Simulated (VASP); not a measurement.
# Cu4Mo (P-3m1) in VASP: single point with PBE

Aim: the single point of Cu4Mo with PBE.

All numbers are computed with VASP 6.6.1; they aren't measurements. Logs are shortened: lines on timing, memory, paths and dates and some standing lists are left out, and cuts for length are marked.

### Step 1. The cell of the first run

Symmetry: P-3m1, No. 164, trigonal system. Conventional cell: a = 4.135 Å, b = 4.135 Å, c = 4.821 Å, α = 90.00°, β = 90.00°, γ = 120.00°. Cu (site symmetry 3m) has 8 Cu at 2.36 to 2.88 Å and 3 Mo at 2.52 Å within 3.1 Å. Within 3.1 Å of Cu (site symmetry 3m) lie 8 Cu at 2.36 to 2.83 Å and 3 Mo at 2.90 Å. Mo (site symmetry -3m) has 12 Cu at 2.52 to 2.90 Å within 3.3 Å.

The cell was generated, and may not be a known phase.

### Step 2. Single point, PBE, collinear spin

File INCAR:

```
PREC = Accurate ; ENCUT = 520
EDIFF = 1E-6 ; ISMEAR = 0
SIGMA = 0.1 ; LREAL = F
LASPH = T ; NELM = 150
ALGO = Fast ; ISIF = 2
LWAVE = F ; LCHARG = T
ISPIN = 2 ; MAGMOM = 0 0 0 0 0.55
LORBIT = 11 ; LMAXMIX = 4
GGA = PE ; LVHAR = T
NBANDS = 41 ; KPAR = 4
```

File KPOINTS:

```
regular mesh
0
Gamma
  12 12 8
```

File POSCAR:

```
Cu4Mo
1.0
    4.1349573156      0.0000000000      0.0000000000
   -2.0674786578      3.5809780788      0.0000000000
    0.0000000000      0.0000000000      4.8210853962
Cu Mo
4 1
Direct
    0.3333333333      0.6666666667      0.3332076597
    0.6666666667      0.3333333333      0.6667923403
    0.3333333333      0.6666666667      0.8430243234
    0.6666666667      0.3333333333      0.1569756766
    0.0000000000      0.0000000000      0.5000000000
```

Potentials or basis: VASP PAW PBE potentials, release 64 (Cu, Mo_sv).

The run is started by

```bash
$ cat potpaw_PBE.64/Cu/POTCAR potpaw_PBE.64/Mo_sv/POTCAR > POTCAR
$ mpirun -np 4 vasp_std > vasp.out
```

OUTCAR:

```text
PREC = Accurate
   ENCUT = 520
   EDIFF = 1E-6
   ISMEAR = 0
   LREAL = F
   LASPH = T
   NELM = 150
   ISIF = 2
   ISPIN = 2
   LORBIT = 11
   GGA = PE

 ion  position               nearest neighbor table
   1  0.333  0.667  0.333-   3 2.36   3 2.46   5 2.52   5 2.52   5 2.52   4 2.53   4 2.53   4 2.53

   2  0.667  0.333  0.667-   4 2.36   4 2.46   5 2.52   5 2.52   5 2.52   3 2.53   3 2.53   3 2.53

   3  0.333  0.667  0.843-   1 2.36   1 2.46   2 2.53   2 2.53   2 2.53   5 2.90   5 2.90   5 2.90

   4  0.667  0.333  0.157-   2 2.36   2 2.46   1 2.53   1 2.53   1 2.53   5 2.90   5 2.90   5 2.90

   5  0.000  0.000  0.500-   1 2.52   2 2.52   1 2.52   2 2.52   2 2.52   1 2.52   3 2.90   4 2.90
                             4 2.90   3 2.90   4 2.90   3 2.90

  LATTYP: Found a hexagonal cell.
 ALAT       =     4.1349573156
 C/A-ratio  =     1.1659335341

  Lattice vectors:

 A1 = (   4.1349573156,   0.0000000000,   0.0000000000)
 A2 = (  -2.0674786578,   3.5809780788,   0.0000000000)
 A3 = (   0.0000000000,   0.0000000000,   4.8210853962)

Analysis of symmetry for initial positions (statically):
=====================================================================
 Subroutine PRICEL returns:
 Original cell was already a primitive cell.

 Routine SETGRP: Setting up the symmetry group for a
 hexagonal supercell.

 Subroutine GETGRP returns: Found 12 space group operations
 (whereof 12 operations were pure point group operations)
 out of a pool of 24 trial point group operations.

The static configuration has the point symmetry D_3d.

Analysis of symmetry for dynamics (positions and initial velocities):
=====================================================================
 Subroutine PRICEL returns:
 Original cell was already a primitive cell.

 Routine SETGRP: Setting up the symmetry group for a
 hexagonal supercell.

 Subroutine GETGRP returns: Found 12 space group operations
 (whereof 12 operations were pure point group operations)
 out of a pool of 24 trial point group operations.

The dynamic configuration has the point symmetry D_3d.

Analysis of structural, dynamic, and magnetic symmetry:
=====================================================================
 Subroutine PRICEL returns:
 Original cell was already a primitive cell.

 Routine SETGRP: Setting up the symmetry group for a
 hexagonal supercell.

 Subroutine GETGRP returns: Found 12 space group operations
 (whereof 12 operations were pure point group operations)
 out of a pool of 24 trial point group operations.

The overall configuration has the point symmetry D_3d.

 Subroutine INISYM returns: Found 12 space group operations
 (whereof 12 operations are pure point group operations),
 and found     1 'primitive' translations

----------------------------------------------------------------------------------------

                                     Primitive cell

  volume of cell :      71.3867

  direct lattice vectors                    reciprocal lattice vectors
     4.134957316  0.000000000  0.000000000     0.241840465  0.139626658  0.000000000
    -2.067478658  3.580978079  0.000000000     0.000000000  0.279253315  0.000000000
     0.000000000  0.000000000  4.821085396     0.000000000  0.000000000  0.207422171

  length of vectors
     4.134957316  4.134957316  4.821085396     0.279253315  0.279253315  0.207422171

  position of ions in fractional coordinates (direct lattice)
     0.333333333  0.666666667  0.333207660
     0.666666667  0.333333333  0.666792340
     0.333333333  0.666666667  0.843024323
     0.666666667  0.333333333  0.156975677
     0.000000000  0.000000000  0.500000000

  ion indices of the primitive-cell ions
   primitive index   ion index
                 1           1
                 2           2
                 3           3
                 4           4
                 5           5

----------------------------------------------------------------------------------------

 KPOINTS: regular mesh

Automatic generation of k-mesh.
 Grid dimensions read from file:
 generate k-points for:   12   12    8

 Generating k-lattice:

  Cartesian coordinates                     Fractional coordinates (reciprocal lattice)
     0.020153372  0.011635555  0.000000000     0.083333333 -0.000000000  0.000000000
     0.000000000  0.023271110  0.000000000     0.000000000  0.083333333  0.000000000
     0.000000000  0.000000000  0.025927771     0.000000000  0.000000000  0.125000000

  Length of vectors
     0.023271110  0.023271110  0.025927771

  Shift w.r.t. Gamma in fractional coordinates (k-lattice)
     0.000000000  0.000000000  0.000000000

 Subroutine IBZKPT returns following result:
 ===========================================

 Found    131 irreducible k-points:

 Following reciprocal coordinates:
            Coordinates               Weight
  0.000000  0.000000  0.000000      1.000000
  0.083333 -0.000000  0.000000      6.000000
  0.166667 -0.000000  0.000000      6.000000
  0.250000  0.000000  0.000000      6.000000
  0.333333 -0.000000  0.000000      6.000000
  0.416667 -0.000000  0.000000      6.000000
[... 16 lines left out ...]
  0.166667 -0.000000  0.125000      6.000000
  0.000000  0.166667  0.125000      6.000000
 [... further k-points ...]
   k-points           NKPTS =    131   k-points in BZ     NKDIM =    131   number of bands    NBANDS=     41
   number of dos      NEDOS =    301   number of ions     NIONS =      5
   total plane-waves  NPLWV =  36864
   dimension x,y,z NGX =    32 NGY =   32 NGZ =   36
   dimension x,y,z NGXF=    64 NGYF=   64 NGZF=   72
   ions per type =               4   1
   NGX,Y,Z   is equivalent  to a cutoff of  12.87, 12.87, 12.41 a.u.
   NGXF,Y,Z  is equivalent  to a cutoff of  25.73, 25.73, 24.83 a.u.
 SYSTEM =  unknown system
   PREC   = accura    normal or accurate (medium, high low for compatibility)
   ISTART =      0    job   : 0-new  1-cont  2-samecut
   ICHARG =      2    charge: 1-file 2-atom 10-const
   ISPIN  =      2    spin polarized calculation?
   LNONCOLLINEAR =      F non collinear calculations
   LSORBIT =      F    spin-orbit coupling
   LASPH  =      T    aspherical Exc in radial PAW
   ENCUT  =  520.0 eV  38.22 Ry    6.18 a.u.   7.69  7.69  8.96*2*pi/ulx,y,z
   NELM   =    150;   NELMIN=  2; NELMDL= -5     # of ELM steps
   EDIFF  = 0.1E-05   stopping-criterion for ELM
   LREAL  =      F    real-space projection
   EDIFFG = 0.1E-04   stopping-criterion for IOM
   NSW    =      0    number of steps for IOM
   IBRION =     -1    ionic relax: 0-MD 1-quasi-New 2-CG
   NFREE  =      0    steps in history (QN), initial steepest desc. (CG)
   ISIF   =      2    stress and relaxation
   ISYM   =      2    0-nonsym 1-usesym 2-fastsym
   POTIM  = 0.5000    time-step for ionic-motion
   TEBEG  =    0.0;   TEEND  =   0.0 temperature during run
   PSTRESS=    0.0 pullay stress
   NELECT =      58.0000    total number of electrons
   NUPDOWN=      -1.0000    fix difference up-down
   EMIN   =  10.00;   EMAX   =-10.00  energy-range for DOS
   EFERMI =   0.00;   METHOD = LEGACY
   ISMEAR =     0;   SIGMA  =   0.10  broadening in eV -4-tet -1-fermi 0-gaus
   EFERMI_NEDOS =   21; number of points for ismear=-14 and -15
   IALGO  =     68    algorithm
   IMIX   =      4    mixing-type and parameters
     AMIX     =   0.40;   BMIX     =  1.00
     AMIX_MAG =   1.60;   BMIX_MAG =  1.00
  volume/ion in A,a.u.               =      14.28        96.35
  Fermi-wavevector in a.u.,A,eV,Ry     =   1.527607  2.886759 31.750329  2.333583
  Thomas-Fermi vector in A             =   2.635480
   LORBIT       =     11    0 simple, 1 ext, 2 COOP (PROOUT), +10 PAW based schemes
   GGA     = PE    functional components
   LHFCALC =     F    Hartree Fock is set to
   AEXX    =    0.0000 exact exchange contribution
   IVDW    =     0    specifies the selected vdW correction
   LEPSILON=     F    determine dielectric tensor
   LRPA    =     F    only Hartree local field effects (RPA)
 spin polarized calculation
 RMM-DIIS sequential band-by-band and
 Gauss-broadening in eV      SIGMA  =   0.10
  energy-cutoff  :      520.00
  volume of cell :       71.39
 maximum number of plane-waves:      1986
 NGX is ok and might be reduce to    32

 number of electron      58.0000039 magnetization       0.6924264

 Free energy of the ion-electron system (eV)
  ---------------------------------------------------
  ext. energy  EPLUGINS =         0.00000000
  ---------------------------------------------------
  free energy    TOTEN  =       -22.96798855 eV

  energy without entropy =      -22.94804698  energy(sigma->0) =      -22.95801776

 E-fermi :   7.2519     XC(G=0): -12.0575

 val. band max:        7.2495237489   @ k =  -0.0833   0.2500   0.1250
 cond. band min:       7.2548218648   @ k =   0.1667   0.1667   0.3750
 fundamental gap:      0.0052981159
 Fermi energy:         7.2519187088

 spin component 1

 k-point     1 :       0.0000    0.0000    0.0000
  band No.  band energies     occupation
      1     -54.0707      1.00000
      2     -28.2423      1.00000
      3     -28.1451      1.00000
      4     -28.1451      1.00000
      5      -1.0573      1.00000
      6       2.5060      1.00000
[... 1045 lines left out ...]
     40      17.2824      0.00000
     41      18.1685      0.00000

 [... further k-points ...]

 spin component 2

 k-point     1 :       0.0000    0.0000    0.0000
  band No.  band energies     occupation
      1     -53.6877      1.00000
      2     -27.8064      1.00000
      3     -27.8064      1.00000
      4     -27.6496      1.00000
      5      -1.0388      1.00000
      6       2.5677      1.00000
[... 1045 lines left out ...]
     40      17.3305      0.00000
     41      18.2096      0.00000

 [... further k-points ...]
[... 5 lines left out ...]
  --------------------------------------------------------------------------------------
  -------------------------------------------------------------------------------------
  Total        0.1774585      0.1774585      0.2085051      0.0000000      0.0000000      0.0000000
  in kB        3.9828124      3.9828124      4.6796106      0.0000000      0.0000000      0.0000000
  external PRESSURE =       4.2150785 kB  Pullay stress =       0.0000000 kB

 VOLUME and BASIS-vectors are now :
 -----------------------------------------------------------------------------
  energy-cutoff  :      520.00
  volume of cell :       71.39
      direct lattice vectors                 reciprocal lattice vectors
     4.134957316  0.000000000  0.000000000     0.241840465  0.139626658  0.000000000
    -2.067478658  3.580978079  0.000000000     0.000000000  0.279253315  0.000000000
     0.000000000  0.000000000  4.821085396     0.000000000  0.000000000  0.207422171

 POSITION                                       TOTAL-FORCE (eV/Angst)
 -----------------------------------------------------------------------------------
     -0.00000      2.38732      1.60642        -0.000000      0.000000     -0.005396
      2.06748      1.19366      3.21466        -0.000000     -0.000000      0.005396
     -0.00000      2.38732      4.06429         0.000000      0.000000      0.003274
      2.06748      1.19366      0.75679         0.000000     -0.000000     -0.003274
      0.00000      0.00000      2.41054         0.000000      0.000000      0.000000
 -----------------------------------------------------------------------------------
    total drift:                               -0.000000      0.000000      0.000000

  FREE ENERGIE OF THE ION-ELECTRON SYSTEM (eV)
  ---------------------------------------------------
  free  energy   TOTEN  =       -22.9679885453 eV

  energy  without entropy=      -22.9480469752  energy(sigma->0) =      -22.95801776

 total charge

# of ion       s       p       d       tot
------------------------------------------
    1        0.542   0.451   9.122  10.114
    2        0.542   0.451   9.122  10.114
    3        0.436   0.345   9.155   9.936
    4        0.436   0.345   9.155   9.936
    5        2.302   6.124   3.847  12.273
--------------------------------------------------
tot          4.258   7.714  40.401  52.373

 magnetization (x)

# of ion       s       p       d       tot
------------------------------------------
    1       -0.003  -0.006   0.029   0.021
    2       -0.003  -0.006   0.029   0.021
    3       -0.004  -0.007   0.027   0.016
    4       -0.004  -0.007   0.027   0.016
    5        0.010   0.003   0.568   0.581
--------------------------------------------------
tot         -0.004  -0.024   0.681   0.654
```

It took 5.9 min on 4 MPI ranks of Oxide Virtual Turin-like, shared host; peak memory 0.59 GiB.

Results:

- Free energy: -22.9680 eV
- Pressure: 0.4 GPa
- Largest force: 0.005 eV/Å
- Net moment: 0.69 μB per cell
- Site moments: Cu +0.02; Mo +0.58 μB
- Valence electrons inside the program's atomic spheres: Cu 10.11, 9.94 (each value once); Mo 12.27

Forces on the atoms (eV/Å):
```
Cu   0.000  0.000 -0.005
Cu   0.000  0.000  0.005
Cu   0.000  0.000  0.003
Cu   0.000  0.000 -0.003
Mo   0.000  0.000  0.000
```

Caveat: a moment this small can come from the mesh or the smearing.
